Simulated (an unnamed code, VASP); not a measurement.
# MgSnN in VASP and in the unnamed code

INCAR

```
SYSTEM = MgSnN
PREC     = Accurate       ! precision mode
ENCUT    = 600            ! plane-wave cutoff, eV
EDIFF    = 1E-6           ! SCF threshold, eV
ISMEAR   = 0              ! smearing method
SIGMA    = 0.1            ! smearing width, eV
LREAL    = .FALSE.        ! projectors in reciprocal space
LASPH    = .TRUE.         ! aspherical terms in the spheres
NELM     = 120            ! most SCF steps
ALGO     = Normal         ! electronic algorithm
ISIF     = 2              ! what is computed and relaxed
LWAVE    = .FALSE.        ! write WAVECAR
LCHARG   = .TRUE.         ! write CHGCAR
GGA      = PE             ! functional
LELF     = .TRUE.         ! ELF
LVHAR    = .TRUE.       
NBANDS   = 18             ! bands
GGA_COMPAT= .FALSE.
```

Contents of KPOINTS:

```
Automatic mesh
0
G
  6 6 4
  0 0 0
```

File POSCAR:

```
MgSnN
1.0
    2.9844902657     -1.7282951275      0.0000000000
    2.9844902657      1.7282951275      0.0000000000
   -1.9261936750      0.0000000000      5.4225285536
Mg Sn N
1 1 1
Direct
    0.0617190972      0.0617190972      0.5221128975
    0.5744055257      0.5744055257      0.0493462359
    0.6977555745      0.6977555745      0.4285408666
```

Input for the unnamed code:

```yaml
crystal:
  lattice:
    - [2.9844902657, -1.7282951275, 0.0]
    - [2.9844902657, 1.7282951275, 0.0]
    - [-1.926193675, 0.0, 5.4225285536]
  atoms:
    - { symbol: Mg, position: [0.0617190972, 0.0617190972, 0.5221128975] }
    - { symbol: Sn, position: [0.5744055257, 0.5744055257, 0.0493462359] }
    - { symbol: "N", position: [0.6977555745, 0.6977555745, 0.4285408666] }
basis:
  ecutwfc: 420
kpoints:
  mp_grid: { grid: [6, 6, 4] }
hamiltonian:
  xc: pbe
scf:
  occupations: { method: gaussian, width: 0.1 }
  lower_state_search: "off"
output:
  forces: true
  stress: true
  eigenvalues: true
```

Change from the starting cell: the structure that the rattled cell fell into.

Alike in both runs: task single point; functional PBE; k mesh 6 × 6 × 4; occupations gaussian, width 0.1 eV; no spin polarisation.

|  | VASP | unnamed code |
| --- | --- | --- |
| version | VASP 6.6.1 | unnamed code |
| potentials or method | VASP PAW PBE potentials, release 64 (Mg, Sn_d, N), cutoff 600 eV | scalar-relativistic, plane waves, PAW |
| valence electrons in the cell | 21 | 29 |

```csv
,VASP,unnamed code,unnamed code less VASP
gap on the k mesh at the Fermi level (eV),none,none,-
pressure (GPa),-0.1,0.0,+0.17
"traceless stress, the component that is largest in VASP (GPa)",-0.12,-0.12,+0.001
rms of the force components (eV/Å),0.012,0.002,-0.0105
```

Atom by atom the forces differ by 0.013 eV/Å (rms over components). A gap of «none» marks a metal or a gap that the smearing closes. The functional is the same, so the differences come from potentials, cutoffs and numerics. VASP's potentials hold 21 valence electrons a cell and the unnamed code's 29, so a difference there can come from the potentials and not from the codes.

Run times:

|  | VASP | unnamed code |
| --- | --- | --- |
| wall time | not given | 3.6 s |
| run on | 1 core | 1 thread |
| processor | Intel Xeon 8259CL | Arm Neoverse V2 |
| launch command | `mpirun -np 1 vasp_std > vasp.out` | `dft run input.yaml --threads 1 --pin off --max-ram 2560MiB --backend cpu --events-out ev --progress --plain --runs-dir out` |

Each time is that of a single run on a host shared with other jobs, which can slow it. A run may also have computed things that aren't shown. The unnamed code was a development build.
